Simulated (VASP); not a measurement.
# Ga (Fm-3m) in VASP: single point with PBE+D4

Aim: the single point of Ga with PBE+D4.

Everything below comes from runs of VASP 6.6.1. Logs are shortened: lines on timing, memory, paths and dates and some standing lists are left out, and cuts for length are marked.

## 1. The cell of the first run

Symmetry: Fm-3m, No. 225, cubic system. Conventional cell: a = 6.618 Å, b = 6.618 Å, c = 6.618 Å, α = 90.00°, β = 90.00°, γ = 90.00°. Ga (site symmetry -43m) has 10 Ga at 2.87 to 3.31 Å within 3.8 Å. Ga (site symmetry m-3m) has 8 Ga at 2.87 Å within 3.8 Å.

This isn't the form of Ga at room conditions, which is orthorhombic.

## 2. Single point, PBE+D4

INCAR

```
SYSTEM = Ga
PREC = Accurate
ENCUT = 500
EDIFF = 1E-6
ISMEAR = 1
SIGMA = 0.05
LREAL = .False.
LASPH = .True.
NELM = 120
ALGO = Normal
ISIF = 2
LWAVE = .False.
LCHARG = .False.
GGA = PE
IVDW = 13
NBANDS = 26
GGA_COMPAT = .False.
```

KPOINTS

```
Automatic mesh
0
Gamma
  6 6 6
  0 0 0
```

POSCAR

```
Ga
1.0
    0.0000000000      3.3092200000      3.3092200000
    3.3092200000      0.0000000000      3.3092200000
    3.3092200000      3.3092200000      0.0000000000
Ga
3
Direct
    0.2500000000      0.2500000000      0.2500000000
    0.7500000000      0.7500000000      0.7500000000
    0.5000000000      0.5000000000      0.5000000000
```

Potentials or basis: VASP PAW PBE potentials, release 64 (Ga_d).

The run is started by

```bash
> cat potpaw_PBE.64/Ga_d/POTCAR > POTCAR
> mpirun -np 1 vasp_std > vasp.out
```

OUTCAR:

```text
SYSTEM = Ga
   PREC = Accurate
   ENCUT = 500
   EDIFF = 1E-6
   ISMEAR = 1
   LREAL = .False.
   LASPH = .True.
   NELM = 120
   ISIF = 2
   GGA = PE
   IVDW = 13

 ion  position               nearest neighbor table
   1  0.250  0.250  0.250-   3 2.87   3 2.87   3 2.87   3 2.87
   2  0.750  0.750  0.750-   3 2.87   3 2.87   3 2.87   3 2.87
   3  0.500  0.500  0.500-   1 2.87   1 2.87   1 2.87   1 2.87   2 2.87   2 2.87   2 2.87   2 2.87

  LATTYP: Found a face centered cubic cell.
 ALAT       =     6.6184400000

  Lattice vectors:

 A1 = (   0.0000000000,   3.3092200000,   3.3092200000)
 A2 = (   3.3092200000,   0.0000000000,   3.3092200000)
 A3 = (   3.3092200000,   3.3092200000,   0.0000000000)

Analysis of symmetry for initial positions (statically):
=====================================================================
 Subroutine PRICEL returns:
 Original cell was already a primitive cell.

 Routine SETGRP: Setting up the symmetry group for a
 face centered cubic supercell.

 Subroutine GETGRP returns: Found 48 space group operations
 (whereof 48 operations were pure point group operations)
 out of a pool of 48 trial point group operations.

The static configuration has the point symmetry O_h .

Analysis of symmetry for dynamics (positions and initial velocities):
=====================================================================
 Subroutine PRICEL returns:
 Original cell was already a primitive cell.

 Routine SETGRP: Setting up the symmetry group for a
 face centered cubic supercell.

 Subroutine GETGRP returns: Found 48 space group operations
 (whereof 48 operations were pure point group operations)
 out of a pool of 48 trial point group operations.

The dynamic configuration has the point symmetry O_h .

 Subroutine INISYM returns: Found 48 space group operations
 (whereof 48 operations are pure point group operations),
 and found     1 'primitive' translations

----------------------------------------------------------------------------------------

                                     Primitive cell

  volume of cell :      72.4781

  direct lattice vectors                    reciprocal lattice vectors
     0.000000000  3.309220000  3.309220000    -0.151093007  0.151093007  0.151093007
     3.309220000  0.000000000  3.309220000     0.151093007 -0.151093007  0.151093007
     3.309220000  3.309220000  0.000000000     0.151093007  0.151093007 -0.151093007

  length of vectors
     4.679943805  4.679943805  4.679943805     0.261700764  0.261700764  0.261700764

  position of ions in fractional coordinates (direct lattice)
     0.250000000  0.250000000  0.250000000
     0.750000000  0.750000000  0.750000000
     0.500000000  0.500000000  0.500000000

  ion indices of the primitive-cell ions
   primitive index   ion index
                 1           1
                 2           2
                 3           3

----------------------------------------------------------------------------------------

 KPOINTS: Automatic mesh

Automatic generation of k-mesh.
 Grid dimensions read from file:
 generate k-points for:    6    6    6

 Generating k-lattice:

  Cartesian coordinates                     Fractional coordinates (reciprocal lattice)
    -0.025182168  0.025182168  0.025182168     0.166666667  0.000000000  0.000000000
     0.025182168 -0.025182168  0.025182168     0.000000000  0.166666667  0.000000000
     0.025182168  0.025182168 -0.025182168     0.000000000  0.000000000  0.166666667

  Length of vectors
     0.043616794  0.043616794  0.043616794

  Shift w.r.t. Gamma in fractional coordinates (k-lattice)
     0.000000000  0.000000000  0.000000000

 Subroutine IBZKPT returns following result:
 ===========================================

 Found     16 irreducible k-points:

 Following reciprocal coordinates:
            Coordinates               Weight
  0.000000  0.000000  0.000000      1.000000
  0.166667  0.000000  0.000000      8.000000
  0.333333  0.000000  0.000000      8.000000
  0.500000  0.000000  0.000000      4.000000
  0.166667  0.166667  0.000000      6.000000
  0.333333  0.166667  0.000000     24.000000
[... 8 lines left out ...]
 -0.333333  0.333333  0.166667     24.000000
 -0.333333  0.500000  0.166667     12.000000
   k-points           NKPTS =     16   k-points in BZ     NKDIM =     16   number of bands    NBANDS=     26
   number of dos      NEDOS =    301   number of ions     NIONS =      3
   total plane-waves  NPLWV =  46656
   dimension x,y,z NGX =    36 NGY =   36 NGZ =   36
   dimension x,y,z NGXF=    72 NGYF=   72 NGZF=   72
   ions per type =               3
   NGX,Y,Z   is equivalent  to a cutoff of  12.79, 12.79, 12.79 a.u.
   NGXF,Y,Z  is equivalent  to a cutoff of  25.58, 25.58, 25.58 a.u.
 SYSTEM =  Ga
   PREC   = accura    normal or accurate (medium, high low for compatibility)
   ISTART =      0    job   : 0-new  1-cont  2-samecut
   ICHARG =      2    charge: 1-file 2-atom 10-const
   ISPIN  =      1    spin polarized calculation?
   LNONCOLLINEAR =      F non collinear calculations
   LSORBIT =      F    spin-orbit coupling
   LASPH  =      T    aspherical Exc in radial PAW
   ENCUT  =  500.0 eV  36.75 Ry    6.06 a.u.   8.53  8.53  8.53*2*pi/ulx,y,z
   NELM   =    120;   NELMIN=  2; NELMDL= -5     # of ELM steps
   EDIFF  = 0.1E-05   stopping-criterion for ELM
   LREAL  =      F    real-space projection
   EDIFFG = 0.1E-04   stopping-criterion for IOM
   NSW    =      0    number of steps for IOM
   IBRION =     -1    ionic relax: 0-MD 1-quasi-New 2-CG
   NFREE  =      0    steps in history (QN), initial steepest desc. (CG)
   ISIF   =      2    stress and relaxation
   ISYM   =      2    0-nonsym 1-usesym 2-fastsym
   POTIM  = 0.5000    time-step for ionic-motion
   TEBEG  =    0.0;   TEEND  =   0.0 temperature during run
   PSTRESS=    0.0 pullay stress
   NELECT =      39.0000    total number of electrons
   NUPDOWN=      -1.0000    fix difference up-down
   EMIN   =  10.00;   EMAX   =-10.00  energy-range for DOS
   EFERMI =   0.00;   METHOD = LEGACY
   ISMEAR =     1;   SIGMA  =   0.05  broadening in eV -4-tet -1-fermi 0-gaus
   EFERMI_NEDOS =   21; number of points for ismear=-14 and -15
   IALGO  =     38    algorithm
   IMIX   =      4    mixing-type and parameters
     AMIX     =   0.40;   BMIX     =  1.00
     AMIX_MAG =   1.60;   BMIX_MAG =  1.00
  volume/ion in A,a.u.               =      24.16       163.04
  Fermi-wavevector in a.u.,A,eV,Ry     =   1.331560  2.516283 24.123836  1.773052
  Thomas-Fermi vector in A             =   2.460562
   LORBIT       =      0    0 simple, 1 ext, 2 COOP (PROOUT), +10 PAW based schemes
   GGA     = PE    functional components
   LHFCALC =     F    Hartree Fock is set to
   AEXX    =    0.0000 exact exchange contribution
   IVDW    =    13    specifies the selected vdW correction
   LEPSILON=     F    determine dielectric tensor
   LRPA    =     F    only Hartree local field effects (RPA)
 non-spin polarized calculation
 Methfessel and Paxton  Order N= 1 SIGMA  =   0.05
  energy-cutoff  :      500.00
  volume of cell :       72.48
 maximum number of plane-waves:      1868
 NGX is ok and might be reduce to    36
   NGX = 17   NGY = 17   NGZ = 17

 number of electron      39.0000017 magnetization

 Free energy of the ion-electron system (eV)
  ---------------------------------------------------
  ext. energy  EPLUGINS =         0.00000000
  ---------------------------------------------------
  free energy    TOTEN  =        -8.45840369 eV

  energy without entropy =       -8.45764827  energy(sigma->0) =       -8.45815188

 E-fermi :   3.2749     XC(G=0):  -9.6492

 val. band max:        3.2051023987   @ k =  -0.3333   0.5000   0.1667
 cond. band min:       3.2891252802   @ k =  -0.3333   0.1667   0.0000
 fundamental gap:      0.0840228815
 Fermi energy:         3.2749445871

 k-point     1 :       0.0000    0.0000    0.0000
  band No.  band energies     occupation
      1     -11.4929      2.00000
      2     -11.4929      2.00000
      3     -11.4349      2.00000
      4     -11.4349      2.00000
      5     -11.4349      2.00000
      6     -11.4076      2.00000
[... 18 lines left out ...]
     25       8.7773      0.00000
     26       8.7773      0.00000

 k-point     2 :       0.1667    0.0000    0.0000
  band No.  band energies     occupation
      1     -11.4780      2.00000
      2     -11.4780      2.00000
      3     -11.4574      2.00000
      4     -11.4512      2.00000
      5     -11.4512      2.00000
      6     -11.3931      2.00000
[... 18 lines left out ...]
     25       8.3314      0.00000
     26       8.3315      0.00000

 k-point     3 :       0.3333    0.0000    0.0000
  band No.  band energies     occupation
      1     -11.4712      2.00000
      2     -11.4712      2.00000
      3     -11.4609      2.00000
      4     -11.4385      2.00000
      5     -11.4385      2.00000
      6     -11.3763      2.00000
[... 18 lines left out ...]
     25       9.2202      0.00000
     26       9.2202      0.00000

 k-point     4 :       0.5000    0.0000    0.0000
  band No.  band energies     occupation
      1     -11.4792      2.00000
      2     -11.4792      2.00000
      3     -11.4514      2.00000
      4     -11.4029      2.00000
      5     -11.4029      2.00000
      6     -11.3701      2.00000
[... 18 lines left out ...]
     25      10.6681      0.00000
     26      10.6734      0.00000
[... 264 lines left out ...]
      1     -11.4834      2.00000
      2     -11.4771      2.00000
      3     -11.4503      2.00000
      4     -11.4360      2.00000
      5     -11.4258      2.00000
      6     -11.3803      2.00000
[... 18 lines left out ...]
     25       9.7132      0.00000
     26      10.3458      0.00000

 k-point    15 :      -0.3333    0.3333    0.1667
  band No.  band energies     occupation
      1     -11.4815      2.00000
      2     -11.4748      2.00000
      3     -11.4631      2.00000
      4     -11.4188      2.00000
      5     -11.4094      2.00000
      6     -11.3906      2.00000
[... 18 lines left out ...]
     25       9.4495      0.00000
     26      11.4634      0.00000

 k-point    16 :      -0.3333    0.5000    0.1667
  band No.  band energies     occupation
      1     -11.4808      2.00000
      2     -11.4805      2.00000
      3     -11.4627      2.00000
      4     -11.4388      2.00000
      5     -11.4054      2.00000
      6     -11.3926      2.00000
[... 18 lines left out ...]
     25      10.8654      0.00000
     26      11.4743      0.00000

------------------------ aborting loop because EDIFF is reached ----------------------------------------

  DFT-D4 for vdW energy calculation

  Edisp (eV):   -1.12806

  FORCE on cell =-STRESS in cart. coord.  units (eV):
  Direction    XX          YY          ZZ          XY          YZ          ZX
  --------------------------------------------------------------------------------------
  -------------------------------------------------------------------------------------
  Total      -3.34818    -3.34818    -3.34818    -0.00000    -0.00000     0.00000
  in kB     -74.01384   -74.01384   -74.01384    -0.00000    -0.00000     0.00000
  external pressure =      -74.01 kB  Pullay stress =        0.00 kB

 VOLUME and BASIS-vectors are now :
 -----------------------------------------------------------------------------
  energy-cutoff  :      500.00
  volume of cell :       72.48
      direct lattice vectors                 reciprocal lattice vectors
     0.000000000  3.309220000  3.309220000    -0.151093007  0.151093007  0.151093007
     3.309220000  0.000000000  3.309220000     0.151093007 -0.151093007  0.151093007
     3.309220000  3.309220000  0.000000000     0.151093007  0.151093007 -0.151093007

 POSITION                                       TOTAL-FORCE (eV/Angst)
 -----------------------------------------------------------------------------------
      1.65461      1.65461      1.65461         0.000000      0.000000     -0.000000
      4.96383      4.96383      4.96383        -0.000000     -0.000000      0.000000
      3.30922      3.30922      3.30922        -0.000000      0.000000      0.000000
 -----------------------------------------------------------------------------------
    total drift:                                0.000000      0.000000      0.000000

  FREE ENERGIE OF THE ION-ELECTRON SYSTEM (eV)
  ---------------------------------------------------
  free  energy   TOTEN  =        -9.5864597974 eV

  energy  without entropy=       -9.5857043782  energy(sigma->0) =       -9.58620799
```

Run time: 30 s. Hardware: 1 thread of Intel Xeon Platinum 8259CL at 2.50GHz (Skylake/Cascade Lake), shared host; peak memory 0.2 GiB.

Results:

```
Free energy                : -9.5865 eV
Pressure                   : -7.4 GPa
Band gap on the k mesh     : zero (an odd number of electrons rules out a gap without spin polarisation)
Dispersion energy per atom : -0.376 eV
```

Caveat: the cell stands under tension.
